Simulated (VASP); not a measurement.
# Ca (Fm-3m) in VASP: single point with r2SCAN

Aim: the single point of Ca with r2SCAN.

Everything below comes from runs of VASP 6.6.1. Logs are shortened: lines on timing, memory, paths and dates and some standing lists are left out, and cuts for length are marked.

### 1 The cell of the first run

Symmetry: Fm-3m, No. 225, cubic system. The conventional cell has a = 5.569 Å, b = 5.569 Å, c = 5.569 Å, α = 90.00°, β = 90.00°, γ = 90.00°. Within 5.2 Å of Ca (site symmetry m-3m) lie 12 Ca at 3.94 Å.

### 2 Single point, r2SCAN

File POSCAR:

```
Ca
1.0
    3.9377488677      0.0000000000      0.0000000000
    0.0000000000      3.9377488677      0.0000000000
    1.9688744339      1.9688744339      2.7844089270
Ca
1
Direct
    0.0000000000      0.0000000000      0.0000000000
```

File INCAR.step1:

```
SYSTEM = Ca
PREC = Accurate ; ENCUT = 520
ISMEAR = 0 ; SIGMA = 0.1
LREAL = .FALSE. ; LASPH = .TRUE.
NELM = 80 ; ISYM = 0
NBANDS = 11 ; GGA = PE
ALGO = Normal ; EDIFF = 1E-4
LWAVE = .TRUE. ; LCHARG = .FALSE.
```

File INCAR.step2:

```
SYSTEM = Ca
PREC = Accurate ; ENCUT = 520
EDIFF = 1E-6 ; ISMEAR = 0
SIGMA = 0.1 ; LREAL = .FALSE.
LASPH = .TRUE. ; NELM = 80
ALGO = Normal ; ISIF = 2
LWAVE = .FALSE. ; LCHARG = .FALSE.
METAGGA = R2SCAN ; LMIXTAU = .TRUE.
ISYM = 0 ; NBANDS = 11
ISTART = 1
```

File KPOINTS:

```
regular mesh
0
G
  9 9 12
  0 0 0
```

Potentials or basis: VASP PAW PBE potentials, release 64 (Ca_sv).

Command:

```sh
cat potpaw_PBE.64/Ca_sv/POTCAR > POTCAR
cp INCAR.step1 INCAR
mpirun -np 1 vasp_std > vasp.out
cp INCAR.step2 INCAR
mpirun -np 1 vasp_std > vasp.out
```

OUTCAR:

```text
SYSTEM = Ca
   PREC = Accurate
   ENCUT = 520
   EDIFF = 1E-6
   ISMEAR = 0
   LREAL = .FALSE.
   LASPH = .TRUE.
   NELM = 80
   ISIF = 2
   METAGGA = R2SCAN
   ISYM = 0
   ISTART = 1

 ion  position               nearest neighbor table
   1  0.000  0.000  0.000-

IMPORTANT INFORMATION: All symmetrisations will be switched off!
NOSYMM: (Re-)initialisation of all symmetry stuff for point group C_1.

----------------------------------------------------------------------------------------

                                     Primitive cell

  volume of cell :      43.1747

  direct lattice vectors                    reciprocal lattice vectors
     3.937748868  0.000000000  0.000000000     0.253952203  0.000000000 -0.179571325
     0.000000000  3.937748868  0.000000000     0.000000000  0.253952203 -0.179571325
     1.968874434  1.968874434  2.784408927     0.000000000  0.000000000  0.359142650

  length of vectors
     3.937748868  3.937748868  3.937748868     0.311026658  0.311026658  0.359142650

  position of ions in fractional coordinates (direct lattice)
     0.000000000  0.000000000  0.000000000

  ion indices of the primitive-cell ions
   primitive index   ion index
                 1           1

----------------------------------------------------------------------------------------

 KPOINTS: regular mesh

Automatic generation of k-mesh.
 Grid dimensions read from file:
 generate k-points for:    9    9   12

 Generating k-lattice:

  Cartesian coordinates                     Fractional coordinates (reciprocal lattice)
     0.028216911  0.000000000 -0.019952369     0.111111111  0.000000000  0.000000000
     0.000000000  0.028216911 -0.019952369     0.000000000  0.111111111  0.000000000
     0.000000000  0.000000000  0.029928554     0.000000000  0.000000000  0.083333333

  Length of vectors
     0.034558518  0.034558518  0.029928554

  Shift w.r.t. Gamma in fractional coordinates (k-lattice)
     0.000000000  0.000000000  0.000000000

 -----------------------------------------------------------------------------
|                                                                             |
|           W    W    AA    RRRRR   N    N  II  N    N   GGGG   !!!           |
|           W    W   A  A   R    R  NN   N  II  NN   N  G    G  !!!           |
|           W    W  A    A  R    R  N N  N  II  N N  N  G       !!!           |
|           W WW W  AAAAAA  RRRRR   N  N N  II  N  N N  G  GGG   !            |
|           WW  WW  A    A  R   R   N   NN  II  N   NN  G    G                |
|           W    W  A    A  R    R  N    N  II  N    N   GGGG   !!!           |
|                                                                             |
|     Your reciprocal lattice and k-lattice belong to different lattice       |
|     classes:                                                                |
|                                                                             |
|        The reciprocal lattice is body-centered cubic,                       |
|        whereas your k-lattice is base-centered monoclinic.                  |
|                                                                             |
|     Results are often still useful ...                                      |
|                                                                             |
 -----------------------------------------------------------------------------

 WARNING: IBZKPT: internal override: KBLOWUP is changed to .FALSE.
      ... skipping the blow-up phase ...

 Subroutine IBZKPT returns following result:
 ===========================================

 Found    487 irreducible k-points:

 Following reciprocal coordinates:
            Coordinates               Weight
  0.000000  0.000000  0.000000      1.000000
  0.111111  0.000000  0.000000      2.000000
  0.222222  0.000000  0.000000      2.000000
  0.333333  0.000000  0.000000      2.000000
  0.444444  0.000000  0.000000      2.000000
  0.000000  0.111111  0.000000      2.000000
[... 16 lines left out ...]
 -0.111111  0.222222  0.000000      2.000000
  0.000000  0.333333  0.000000      2.000000
 [... further k-points ...]
   k-points           NKPTS =    487   k-points in BZ     NKDIM =    487   number of bands    NBANDS=     11
   number of dos      NEDOS =    301   number of ions     NIONS =      1
   total plane-waves  NPLWV =  27000
   dimension x,y,z NGX =    30 NGY =   30 NGZ =   30
   dimension x,y,z NGXF=    60 NGYF=   60 NGZF=   60
   ions per type =               1
   NGX,Y,Z   is equivalent  to a cutoff of  12.67, 12.67, 12.67 a.u.
   NGXF,Y,Z  is equivalent  to a cutoff of  25.33, 25.33, 25.33 a.u.
 SYSTEM =  Ca
   PREC   = accura    normal or accurate (medium, high low for compatibility)
   ISTART =      1    job   : 0-new  1-cont  2-samecut
   ICHARG =      0    charge: 1-file 2-atom 10-const
   ISPIN  =      1    spin polarized calculation?
   LNONCOLLINEAR =      F non collinear calculations
   LSORBIT =      F    spin-orbit coupling
   LASPH  =      T    aspherical Exc in radial PAW
   ENCUT  =  520.0 eV  38.22 Ry    6.18 a.u.   7.32  7.32  7.32*2*pi/ulx,y,z
   NELM   =     80;   NELMIN=  2; NELMDL=  0     # of ELM steps
   EDIFF  = 0.1E-05   stopping-criterion for ELM
   LREAL  =      F    real-space projection
   EDIFFG = 0.1E-04   stopping-criterion for IOM
   NSW    =      0    number of steps for IOM
   IBRION =     -1    ionic relax: 0-MD 1-quasi-New 2-CG
   NFREE  =      0    steps in history (QN), initial steepest desc. (CG)
   ISIF   =      2    stress and relaxation
   ISYM   =      0    0-nonsym 1-usesym 2-fastsym
   POTIM  = 0.5000    time-step for ionic-motion
   TEBEG  =    0.0;   TEEND  =   0.0 temperature during run
   PSTRESS=    0.0 pullay stress
   NELECT =      10.0000    total number of electrons
   NUPDOWN=      -1.0000    fix difference up-down
   EMIN   =  10.00;   EMAX   =-10.00  energy-range for DOS
   EFERMI =   0.00;   METHOD = LEGACY
   ISMEAR =     0;   SIGMA  =   0.10  broadening in eV -4-tet -1-fermi 0-gaus
   EFERMI_NEDOS =   21; number of points for ismear=-14 and -15
   IALGO  =     38    algorithm
   IMIX   =      4    mixing-type and parameters
     AMIX     =   0.40;   BMIX     =  1.00
     AMIX_MAG =   1.60;   BMIX_MAG =  1.00
  volume/ion in A,a.u.               =      43.17       291.36
  Fermi-wavevector in a.u.,A,eV,Ry     =   1.005384  1.899900 13.752718  1.010796
  Thomas-Fermi vector in A             =   2.138060
   LORBIT       =      0    0 simple, 1 ext, 2 COOP (PROOUT), +10 PAW based schemes
   METAGGA = R2SCAN    functional components
   LHFCALC =     F    Hartree Fock is set to
   AEXX    =    0.0000 exact exchange contribution
   IVDW    =     0    specifies the selected vdW correction
   LEPSILON=     F    determine dielectric tensor
   LRPA    =     F    only Hartree local field effects (RPA)
 non-spin polarized calculation
 Gauss-broadening in eV      SIGMA  =   0.10
  energy-cutoff  :      520.00
  volume of cell :       43.17
 maximum number of plane-waves:      1211
 NGX is ok and might be reduce to    30

 number of electron       9.9999998 magnetization

 Free energy of the ion-electron system (eV)
  ---------------------------------------------------
  ext. energy  EPLUGINS =         0.00000000
  ---------------------------------------------------
  free energy    TOTEN  =        -7.03371594 eV

  energy without entropy =       -7.02740128  energy(sigma->0) =       -7.03055861

 E-fermi :   1.9039     XC(G=0):  -8.1452

 val. band max:        1.8987745455   @ k =   0.4444   0.4444   0.0833
 cond. band min:       1.9040221144   @ k =   0.4444   0.3333   0.0833
 fundamental gap:      0.0052475690
 Fermi energy:         1.9039012256

 k-point     1 :       0.0000    0.0000    0.0000
  band No.  band energies     occupation
      1     -41.9248      2.00000
      2     -21.9562      2.00000
      3     -21.9556      2.00000
      4     -21.9548      2.00000
      5      -2.3399      2.00000
      6       4.5820      0.00000
      7       4.5827      0.00000
      8       4.5829      0.00000
      9       5.6848      0.00000
     10       5.6854      0.00000
     11      11.4139      0.00000

 k-point     2 :       0.1111    0.0000    0.0000
  band No.  band energies     occupation
      1     -41.9233      2.00000
      2     -21.9718      2.00000
      3     -21.9581      2.00000
      4     -21.9569      2.00000
      5      -2.1213      2.00000
      6       4.3338      0.00000
      7       4.6585      0.00000
      8       4.6590      0.00000
      9       5.6187      0.00000
     10       5.6194      0.00000
     11      11.5853      0.00000

 k-point     3 :       0.2222    0.0000    0.0000
  band No.  band energies     occupation
      1     -41.9194      2.00000
      2     -22.0120      2.00000
      3     -21.9636      2.00000
      4     -21.9624      2.00000
      5      -1.4905      2.00000
      6       3.7230      0.00000
      7       4.7303      0.00000
      8       4.7308      0.00000
      9       5.6310      0.00000
     10       5.6316      0.00000
     11      10.1333      0.00000

 k-point     4 :       0.3333    0.0000    0.0000
  band No.  band energies     occupation
      1     -41.9150      2.00000
      2     -22.0574      2.00000
      3     -21.9698      2.00000
      4     -21.9686      2.00000
      5      -0.5261      2.00000
      6       2.9142      0.00000
      7       4.5976      0.00000
      8       4.5979      0.00000
      9       5.9730      0.00000
     10       5.9735      0.00000
     11       8.5812      0.00000
[... 239 lines left out ...]
 k-point    22 :      -0.2222    0.2222    0.0000
  band No.  band energies     occupation
      1     -41.9177      2.00000
      2     -22.0103      2.00000
      3     -21.9759      2.00000
      4     -21.9751      2.00000
      5      -1.2182      2.00000
      6       3.6386      0.00000
      7       4.6325      0.00000
      8       5.0384      0.00000
      9       5.0391      0.00000
     10       5.9543      0.00000
     11      11.5193      0.00000

 k-point    23 :      -0.1111    0.2222    0.0000
  band No.  band energies     occupation
      1     -41.9197      2.00000
      2     -22.0013      2.00000
      3     -21.9671      2.00000
      4     -21.9659      2.00000
      5      -1.5572      2.00000
      6       3.8478      0.00000
      7       4.7304      0.00000
      8       4.8071      0.00000
      9       5.2414      0.00000
     10       5.8367      0.00000
     11      10.8608      0.00000

 k-point    24 :       0.0000    0.3333    0.0000
  band No.  band energies     occupation
      1     -41.9150      2.00000
      2     -22.0574      2.00000
      3     -21.9698      2.00000
      4     -21.9686      2.00000
      5      -0.5261      2.00000
      6       2.9142      0.00000
      7       4.5976      0.00000
      8       4.5979      0.00000
      9       5.9730      0.00000
     10       5.9735      0.00000
     11       8.5812      0.00000

 [... further k-points ...]

------------------------ aborting loop because EDIFF is reached ----------------------------------------

  FORCE on cell =-STRESS in cart. coord.  units (eV):
  Direction    XX          YY          ZZ          XY          YZ          ZX
  --------------------------------------------------------------------------------------
  -------------------------------------------------------------------------------------
  Total       -0.0017811     -0.0017813      0.0407569      0.0068097      0.0046839      0.0046844
  in kB       -0.0660965     -0.0661043      1.5124561      0.2527019      0.1738166      0.1738330
  external PRESSURE =       0.4600851 kB  Pullay stress =       0.0000000 kB

 VOLUME and BASIS-vectors are now :
 -----------------------------------------------------------------------------
  energy-cutoff  :      520.00
  volume of cell :       43.17
      direct lattice vectors                 reciprocal lattice vectors
     3.937748868  0.000000000  0.000000000     0.253952203  0.000000000 -0.179571325
     0.000000000  3.937748868  0.000000000     0.000000000  0.253952203 -0.179571325
     1.968874434  1.968874434  2.784408927     0.000000000  0.000000000  0.359142650

 POSITION                                       TOTAL-FORCE (eV/Angst)
 -----------------------------------------------------------------------------------
      0.00000      0.00000      0.00000         0.000000      0.000000     -0.000000
 -----------------------------------------------------------------------------------
    total drift:                                0.000000      0.000000     -0.000000

  FREE ENERGIE OF THE ION-ELECTRON SYSTEM (eV)
  ---------------------------------------------------
  free  energy   TOTEN  =        -7.0337159446 eV

  energy  without entropy=       -7.0274012782  energy(sigma->0) =       -7.03055861
```

It took 11 min on 1 thread of Intel Xeon Platinum 8488C (Sapphire Rapids), shared host; peak memory 0.36 GiB.

What came out:

* Free energy: -7.0337 eV
* Pressure: 0.0 GPa
* Band gap on the k mesh: zero (bands 5 and 6 overlap by 0.52 eV)

Caveat: the PAW data sets were made with another functional, which shifts forces and pressure a little.
